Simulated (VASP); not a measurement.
Wanted: the native input for a VASP 6.6.1 run.

| Quantity | Value |
| --- | --- |
| Task | single point |
| Functional | LDA |
| Potentials or basis | VASP PAW LDA potentials, release 64 (Hf_pv, H) |
| Cutoff | 520 eV |
| k mesh | 12 × 12 × 12 |
| Occupations | fermi-dirac, width 0.03 eV |
| Spin | no spin polarisation |
| Dipole correction | no |
| Further INCAR settings | ALGO = Normal; EDIFF = 1e-06; NBANDS = 13 |

The structure of HfH2 lies in POSCAR:

```
HfH2
1.0
   -1.7618842032      1.7618842032      2.2091940800
    1.7618842032     -1.7618842032      2.2091940800
    1.7618842032      1.7618842032     -2.2091940800
Hf H
1 2
Direct
    0.0000000000      0.0000000000      0.0000000000
    0.7500000000      0.2500000000      0.5000000000
    0.2500000000      0.7500000000      0.5000000000
```

The input as run:

INCAR

```
SYSTEM = HfH2
PREC = Accurate
ENCUT = 520
EDIFF = 1E-6
ISMEAR = -1
SIGMA = 0.03
LREAL = .FALSE.
LASPH = .TRUE.
NELM = 60
ALGO = Normal
ISIF = 2
LWAVE = .FALSE.
LCHARG = .FALSE.
NBANDS = 13
```

KPOINTS

```
Automatic mesh
0
G
  12 12 12
  0 0 0
```

Potentials or basis: VASP PAW LDA potentials, release 64 (Hf_pv, H).

Run with:

```sh
$ cat potpaw_LDA.64/Hf_pv/POTCAR potpaw_LDA.64/H/POTCAR > POTCAR
$ mpirun -np 1 vasp_std > vasp.out
```

Results of the run:

```yaml
Pressure: -13.3 GPa
Band_gap_on_the_k_mesh: zero (bands 6 and 7 overlap by 1.04 eV)
```

Caveat: the cell stands under tension; spin-orbit coupling is left out, which moves the levels of the heavy elements.

It took 36 s on 1 thread of Intel(R) Xeon(R) Platinum 8488C (Sapphire Rapids), on a shared host, peak memory 0.18 GiB.
